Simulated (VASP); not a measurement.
# BN (F-43m) in VASP: further runs, part 2 of 2

VASP 6.6.1.

**5. Single point, r2SCAN**

POSCAR

```
BN
1.0
    0.0000000000      1.8048254535      1.8048254535
    1.8048254535      0.0000000000      1.8048254535
    1.8048254535      1.8048254535      0.0000000000
B N
1 1
Direct
    0.0000000000      0.0000000000      0.0000000000
    0.2500000000      0.2500000000      0.2500000000
```

INCAR.step1

```
SYSTEM = BN
  ALGO = Normal
  EDIFF = 1E-5
  ENCUT = 660
  GGA = PE
  GGA_COMPAT = .FALSE.
  ISMEAR = 0
  LASPH = .TRUE.
  LCHARG = .FALSE.
  LREAL = .FALSE.
  LWAVE = .TRUE.
  NBANDS = 11
  NELM = 120
  PREC = Accurate
  SIGMA = 0.01
```

INCAR.step2

```
SYSTEM = BN
  ALGO = Normal
  EDIFF = 1E-6
  ENCUT = 660
  GGA_COMPAT = .FALSE.
  ISIF = 2
  ISMEAR = 0
  ISTART = 1
  LASPH = .TRUE.
  LCHARG = .FALSE.
  LMIXTAU = .TRUE.
  LREAL = .FALSE.
  LWAVE = .FALSE.
  METAGGA = R2SCAN
  NBANDS = 11
  NELM = 120
  PREC = Accurate
  SIGMA = 0.01
```

KPOINTS

```
k-points
0
G
  10 10 10
  0 0 0
```

Potentials or basis: VASP PAW PBE potentials, release 64 (B, N).

Started as:

```console
> cat potpaw_PBE.64/B/POTCAR potpaw_PBE.64/N/POTCAR > POTCAR
> cp INCAR.step1 INCAR
> mpirun -np 1 vasp_std > vasp.out
> cp INCAR.step2 INCAR
> mpirun -np 1 vasp_std > vasp.out
```

OUTCAR:

```text
SYSTEM = BN
   EDIFF = 1E-6
   ENCUT = 660
   ISIF = 2
   ISMEAR = 0
   ISTART = 1
   LASPH = .TRUE.
   LREAL = .FALSE.
   METAGGA = R2SCAN
   NELM = 120
   PREC = Accurate

 ion  position               nearest neighbor table
   1  0.000  0.000  0.000-   2 1.56   2 1.56   2 1.56   2 1.56
   2  0.250  0.250  0.250-   1 1.56   1 1.56   1 1.56   1 1.56

  LATTYP: Found a face centered cubic cell.
 ALAT       =     3.6096509070

  Lattice vectors:

 A1 = (   0.0000000000,   1.8048254535,   1.8048254535)
 A2 = (   1.8048254535,   0.0000000000,   1.8048254535)
 A3 = (   1.8048254535,   1.8048254535,   0.0000000000)

Analysis of symmetry for initial positions (statically):
=====================================================================
 Subroutine PRICEL returns:
 Original cell was already a primitive cell.

 Routine SETGRP: Setting up the symmetry group for a
 face centered cubic supercell.

 Subroutine GETGRP returns: Found 24 space group operations
 (whereof 24 operations were pure point group operations)
 out of a pool of 48 trial point group operations.

The static configuration has the point symmetry T_d .

Analysis of symmetry for dynamics (positions and initial velocities):
=====================================================================
 Subroutine PRICEL returns:
 Original cell was already a primitive cell.

 Routine SETGRP: Setting up the symmetry group for a
 face centered cubic supercell.

 Subroutine GETGRP returns: Found 24 space group operations
 (whereof 24 operations were pure point group operations)
 out of a pool of 48 trial point group operations.

The dynamic configuration has the point symmetry T_d .

 Subroutine INISYM returns: Found 24 space group operations
 (whereof 24 operations are pure point group operations),
 and found     1 'primitive' translations

----------------------------------------------------------------------------------------

                                     Primitive cell

  volume of cell :      11.7581

  direct lattice vectors                    reciprocal lattice vectors
     0.000000000  1.804825453  1.804825453    -0.277035100  0.277035100  0.277035100
     1.804825453  0.000000000  1.804825453     0.277035100 -0.277035100  0.277035100
     1.804825453  1.804825453  0.000000000     0.277035100  0.277035100 -0.277035100

  length of vectors
     2.552408634  2.552408634  2.552408634     0.479838869  0.479838869  0.479838869

  position of ions in fractional coordinates (direct lattice)
     0.000000000  0.000000000  0.000000000
     0.250000000  0.250000000  0.250000000

  ion indices of the primitive-cell ions
   primitive index   ion index
                 1           1
                 2           2

----------------------------------------------------------------------------------------

 KPOINTS: k-points

Automatic generation of k-mesh.
 Grid dimensions read from file:
 generate k-points for:   10   10   10

 Generating k-lattice:

  Cartesian coordinates                     Fractional coordinates (reciprocal lattice)
    -0.027703510  0.027703510  0.027703510     0.100000000  0.000000000  0.000000000
     0.027703510 -0.027703510  0.027703510     0.000000000  0.100000000  0.000000000
     0.027703510  0.027703510 -0.027703510     0.000000000  0.000000000  0.100000000

  Length of vectors
     0.047983887  0.047983887  0.047983887

  Shift w.r.t. Gamma in fractional coordinates (k-lattice)
     0.000000000  0.000000000  0.000000000

 Subroutine IBZKPT returns following result:
 ===========================================

 Found     47 irreducible k-points:

 Following reciprocal coordinates:
            Coordinates               Weight
  0.000000  0.000000  0.000000      1.000000
  0.100000  0.000000  0.000000      8.000000
  0.200000  0.000000  0.000000      8.000000
  0.300000  0.000000  0.000000      8.000000
  0.400000  0.000000  0.000000      8.000000
  0.500000  0.000000  0.000000      4.000000
[... 16 lines left out ...]
  0.300000  0.300000  0.000000      6.000000
  0.400000  0.300000  0.000000     24.000000
 [... further k-points ...]
   k-points           NKPTS =     47   k-points in BZ     NKDIM =     47   number of bands    NBANDS=     11
   number of dos      NEDOS =    301   number of ions     NIONS =      2
   total plane-waves  NPLWV =  13824
   dimension x,y,z NGX =    24 NGY =   24 NGZ =   24
   dimension x,y,z NGXF=    48 NGYF=   48 NGZF=   48
   ions per type =               1   1
   NGX,Y,Z   is equivalent  to a cutoff of  15.63, 15.63, 15.63 a.u.
   NGXF,Y,Z  is equivalent  to a cutoff of  31.26, 31.26, 31.26 a.u.
 SYSTEM =  BN
   PREC   = accura    normal or accurate (medium, high low for compatibility)
   ISTART =      1    job   : 0-new  1-cont  2-samecut
   ICHARG =      0    charge: 1-file 2-atom 10-const
   ISPIN  =      1    spin polarized calculation?
   LNONCOLLINEAR =      F non collinear calculations
   LSORBIT =      F    spin-orbit coupling
   LASPH  =      T    aspherical Exc in radial PAW
   ENCUT  =  660.0 eV  48.51 Ry    6.96 a.u.   5.35  5.35  5.35*2*pi/ulx,y,z
   NELM   =    120;   NELMIN=  2; NELMDL=  0     # of ELM steps
   EDIFF  = 0.1E-05   stopping-criterion for ELM
   LREAL  =      F    real-space projection
[... 7 lines left out ...]
   TEBEG  =    0.0;   TEEND  =   0.0 temperature during run
   PSTRESS=    0.0 pullay stress
   NELECT =       8.0000    total number of electrons
   NUPDOWN=      -1.0000    fix difference up-down
   EMIN   =  10.00;   EMAX   =-10.00  energy-range for DOS
   EFERMI =   0.00;   METHOD = LEGACY
   ISMEAR =     0;   SIGMA  =   0.01  broadening in eV -4-tet -1-fermi 0-gaus
   EFERMI_NEDOS =   21; number of points for ismear=-14 and -15
   IALGO  =     38    algorithm
   IMIX   =      4    mixing-type and parameters
     AMIX     =   0.40;   BMIX     =  1.00
     AMIX_MAG =   1.60;   BMIX_MAG =  1.00
  volume/ion in A,a.u.               =       5.88        39.67
  Fermi-wavevector in a.u.,A,eV,Ry     =   1.439880  2.720979 28.208337  2.073254
  Thomas-Fermi vector in A             =   2.558686
   LORBIT       =      0    0 simple, 1 ext, 2 COOP (PROOUT), +10 PAW based schemes
   METAGGA = R2SCAN    functional components
   LHFCALC =     F    Hartree Fock is set to
   AEXX    =    0.0000 exact exchange contribution
   IVDW    =     0    specifies the selected vdW correction
   LEPSILON=     F    determine dielectric tensor
   LRPA    =     F    only Hartree local field effects (RPA)
 non-spin polarized calculation
 Gauss-broadening in eV      SIGMA  =   0.01
  energy-cutoff  :      660.00
  volume of cell :       11.76
 maximum number of plane-waves:       465
 NGX is ok and might be reduce to    24

 number of electron       8.0000000 magnetization

 Free energy of the ion-electron system (eV)
  ---------------------------------------------------
  ext. energy  EPLUGINS =         0.00000000
  ---------------------------------------------------
  free energy    TOTEN  =       -19.17477557 eV

  energy without entropy =      -19.17477557  energy(sigma->0) =      -19.17477557

 E-fermi :   7.4549     XC(G=0): -13.6695

 val. band max:        7.2963233714   @ k =   0.0000   0.0000   0.0000
 cond. band min:      12.2784505621   @ k =   0.5000   0.5000   0.0000
 fundamental gap:      4.9821271906
 Fermi energy:         7.4548740649

 k-point     1 :       0.0000    0.0000    0.0000
  band No.  band energies     occupation
      1     -14.0461      2.00000
      2       7.2963      2.00000
      3       7.2963      2.00000
      4       7.2963      2.00000
      5      16.8444      0.00000
      6      16.8444      0.00000
      7      16.8444      0.00000
      8      18.4365      0.00000
      9      33.5177      0.00000
     10      36.0929      0.00000
     11      36.0929      0.00000
[... 309 lines left out ...]
 k-point    24 :       0.4000    0.3000    0.0000
  band No.  band energies     occupation
      1     -10.1444      2.00000
      2       0.1579      2.00000
      3       2.5920      2.00000
      4       3.0470      2.00000
      5      13.9894      0.00000
      6      18.6255      0.00000
      7      23.9439      0.00000
      8      24.0607      0.00000
      9      28.3727      0.00000
     10      36.0635      0.00000
     11      40.5485      0.00000

 [... further k-points ...]

------------------------ aborting loop because EDIFF is reached ----------------------------------------

  FORCE on cell =-STRESS in cart. coord.  units (eV):
  Direction    XX          YY          ZZ          XY          YZ          ZX
  --------------------------------------------------------------------------------------
  -------------------------------------------------------------------------------------
  Total        0.0888711      0.0888711      0.0888711     -0.0000000      0.0000000      0.0000000
  in kB       12.1097638     12.1097638     12.1097638     -0.0000000      0.0000000      0.0000000
  external PRESSURE =      12.1097638 kB  Pullay stress =       0.0000000 kB

 VOLUME and BASIS-vectors are now :
 -----------------------------------------------------------------------------
  energy-cutoff  :      660.00
  volume of cell :       11.76
      direct lattice vectors                 reciprocal lattice vectors
     0.000000000  1.804825453  1.804825453    -0.277035100  0.277035100  0.277035100
     1.804825453  0.000000000  1.804825453     0.277035100 -0.277035100  0.277035100
     1.804825453  1.804825453  0.000000000     0.277035100  0.277035100 -0.277035100

 POSITION                                       TOTAL-FORCE (eV/Angst)
 -----------------------------------------------------------------------------------
      0.00000      0.00000      0.00000        -0.000000     -0.000000     -0.000000
      0.90241      0.90241      0.90241         0.000000      0.000000      0.000000
 -----------------------------------------------------------------------------------
    total drift:                                0.000000      0.000000      0.000000

  FREE ENERGIE OF THE ION-ELECTRON SYSTEM (eV)
  ---------------------------------------------------
  free  energy   TOTEN  =       -19.1747755704 eV

  energy  without entropy=      -19.1747755704  energy(sigma->0) =      -19.17477557
```

Run time: 25 s. Hardware: 1 thread of Intel Xeon 8481C, shared host; peak memory 0.14 GiB.

What came out:

* Free energy: -19.1748 eV
* Pressure: 1.2 GPa
* Band gap on the k mesh: 4.98 eV (least direct gap 9.55 eV)

Caveat: the PAW data sets were made with another functional, which shifts forces and pressure a little.

**6. Single point, HSE06**

POSCAR is that of step 5.

INCAR.step1

```
PREC = Accurate
ENCUT = 520
EDIFF = 1E-5
ISMEAR = 0
SIGMA = 0.01
LREAL = False
LASPH = True
NELM = 120
ALGO = Normal
ISIF = 2
LWAVE = True
GGA = PE
NBANDS = 11
GGA_COMPAT = False
```

INCAR.step2

```
PREC = Accurate
ENCUT = 520
EDIFF = 1E-6
ISMEAR = 0
SIGMA = 0.01
LREAL = False
LASPH = True
NELM = 120
ALGO = Normal
ISIF = 2
LWAVE = False
LCHARG = True
GGA = PE
LHFCALC = True
HFSCREEN = 0.2079
PRECFOCK = Normal
LELF = True
LVHAR = True
ISTART = 1
NBANDS = 11
GGA_COMPAT = False
```

KPOINTS

```
regular mesh
0
Gamma
  8 8 8
```

Potentials or basis: VASP PAW PBE potentials, release 64 (B, N).

Started as:

```console
> cat potpaw_PBE.64/B/POTCAR potpaw_PBE.64/N/POTCAR > POTCAR
> cp INCAR.step1 INCAR
> mpirun -np 1 vasp_std > vasp.out
> cp INCAR.step2 INCAR
> mpirun -np 1 vasp_std > vasp.out
```

OUTCAR:

```text
PREC = Accurate
   ENCUT = 520
   EDIFF = 1E-6
   ISMEAR = 0
   LREAL = False
   LASPH = True
   NELM = 120
   ISIF = 2
   GGA = PE
   LHFCALC = True
   HFSCREEN = 0.2079
   PRECFOCK = Normal
   ISTART = 1

 ion  position               nearest neighbor table
   1  0.000  0.000  0.000-   2 1.56   2 1.56   2 1.56   2 1.56
   2  0.250  0.250  0.250-   1 1.56   1 1.56   1 1.56   1 1.56

  LATTYP: Found a face centered cubic cell.
 ALAT       =     3.6096509070

  Lattice vectors:

[... 529 lines left out ...]
 [... further k-points ...]

------------------------ aborting loop because EDIFF is reached ----------------------------------------

  FORCE on cell =-STRESS in cart. coord.  units (eV):
  Direction    XX          YY          ZZ          XY          YZ          ZX
  --------------------------------------------------------------------------------------
  -------------------------------------------------------------------------------------
  Total       -0.2885695     -0.2885695     -0.2885695     -0.0000000     -0.0000000     -0.0000000
  in kB      -39.3210816    -39.3210816    -39.3210816     -0.0000000     -0.0000000     -0.0000000
  external PRESSURE =     -39.3210816 kB  Pullay stress =       0.0000000 kB

 VOLUME and BASIS-vectors are now :
 -----------------------------------------------------------------------------
  energy-cutoff  :      520.00
  volume of cell :       11.76
      direct lattice vectors                 reciprocal lattice vectors
     0.000000000  1.804825453  1.804825453    -0.277035100  0.277035100  0.277035100
     1.804825453  0.000000000  1.804825453     0.277035100 -0.277035100  0.277035100
     1.804825453  1.804825453  0.000000000     0.277035100  0.277035100 -0.277035100

 POSITION                                       TOTAL-FORCE (eV/Angst)
 -----------------------------------------------------------------------------------
      0.00000      0.00000      0.00000         0.000000      0.000000      0.000000
      0.90241      0.90241      0.90241        -0.000000     -0.000000     -0.000000
 -----------------------------------------------------------------------------------
    total drift:                               -0.000000     -0.000000     -0.000000

  FREE ENERGIE OF THE ION-ELECTRON SYSTEM (eV)
  ---------------------------------------------------
  free  energy   TOTEN  =       -20.3273429531 eV

  energy  without entropy=      -20.3273429531  energy(sigma->0) =      -20.32734295
```

OUTCAR.step1:

```text
PREC = Accurate
   ENCUT = 520
   EDIFF = 1E-5
   ISMEAR = 0
   LREAL = False
[... 558 lines left out ...]
      0.00000      0.00000      0.00000        -0.000000     -0.000000     -0.000000
      0.90241      0.90241      0.90241         0.000000      0.000000      0.000000
 -----------------------------------------------------------------------------------
    total drift:                                0.000000      0.000000      0.000000

  FREE ENERGIE OF THE ION-ELECTRON SYSTEM (eV)
  ---------------------------------------------------
  free  energy   TOTEN  =       -17.4480402095 eV

  energy  without entropy=      -17.4480402095  energy(sigma->0) =      -17.44804021
```

Wall time 14 min (1 thread of Intel Xeon 8481C, shared host); peak memory 0.23 GiB.

What came out:

| Property | Result |
| --- | --- |
| Free energy | -20.3273 eV |
| Pressure | -3.9 GPa |
| Band gap on the k mesh | 5.78 eV (least direct gap 10.57 eV) |

Caveat: the cell stands under tension; the PAW data sets were made with another functional, which shifts forces and pressure a little.

**7. Summary**

```csv
level,k mesh,cutoff (eV),grid for exact exchange (PRECFOCK),share of exact exchange,screening parameter,gap on the mesh (eV),pressure (GPa)
PBE,10 × 10 × 10,600,-,-,-,4.46,4.7
r2SCAN,10 × 10 × 10,660,-,-,-,4.98,1.2
HSE06,8 × 8 × 8,520,Normal,0.25,0.2079 1/Å,5.78,-3.9
```

Alike in all rows: task single point; potentials or basis VASP PAW PBE potentials, release 64 (B, N); no spin polarisation; cell as given; smearing gaussian 0.01 eV.

On the cell as given the gap runs from 4.46 eV (PBE) to 5.78 eV (HSE06); the meshes differ, which moves gaps too. The pressure there spans -3.9 GPa (HSE06) to 4.7 GPa (PBE); a positive pressure means that this level wants a larger cell, a negative one a smaller.

Caveats: the PAW data sets were made with another functional, which shifts forces and pressure a little (at least some runs); the cell stands under pressure (at least some runs); the cell stands under tension (at least some runs).

Total energies depend on the potentials used, so only differences within one code and one set of settings carry meaning.
